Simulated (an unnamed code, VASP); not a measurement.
# One calculation of TlOs2, two programs

```
Tl Os
1.0
     2.90500    0.00000    0.00000
    -1.45250    2.51580    0.00000
     0.00000    0.00000   14.11546
Tl Os
2 4
Direct
  0.33333 0.66667 0.25000
  0.66667 0.33333 0.75000
  0.33333 0.66667 0.57068
  0.66667 0.33333 0.07068
  0.33333 0.66667 0.92932
  0.66667 0.33333 0.42932
```

Alike in both runs: task single point; functional PBE; k mesh 12 × 12 × 4; occupations gaussian, width 0.1 eV; no spin polarisation.

```csv
,VASP,unnamed code
version,VASP 6.6.1,unnamed code
potentials or method,"VASP PAW PBE potentials, release 64 (Tl_d, Os)","scalar-relativistic, plane waves, PAW"
plane-wave cutoff (eV),600,420
valence electrons in the cell,58,90
```

```csv
,VASP,unnamed code,unnamed code less VASP
gap on the k mesh at the Fermi level (eV),none,none,-
pressure (GPa),-0.1,0.0,+0.08
"traceless stress, the component that is largest in VASP (GPa)",-0.20,0.01,+0.202
rms of the force components (eV/Å),0.022,0.000,-0.0217
```

Atom by atom the forces differ by 0.022 eV/Å (rms over components). A gap of «none» marks a metal or a gap that the smearing closes. With one functional, cell and mesh, what is left measures potentials, basis and numerics. VASP's potentials hold 58 valence electrons a cell and the unnamed code's 90, so a difference there can come from the potentials and not from the codes.

Spin-orbit coupling is off throughout.

Run times:

- unnamed code: 22 s of wall time on 1 thread of an Arm Neoverse N1, started by `dft run input.yaml --threads 1 --pin off --max-ram 2560MiB --backend cpu --events-out ev --progress --plain --runs-dir out`.

Each time is that of a single run on a shared host, so it is rough. A time includes anything else that the run computed. The unnamed code was a development build. These times show the scale of the cost.
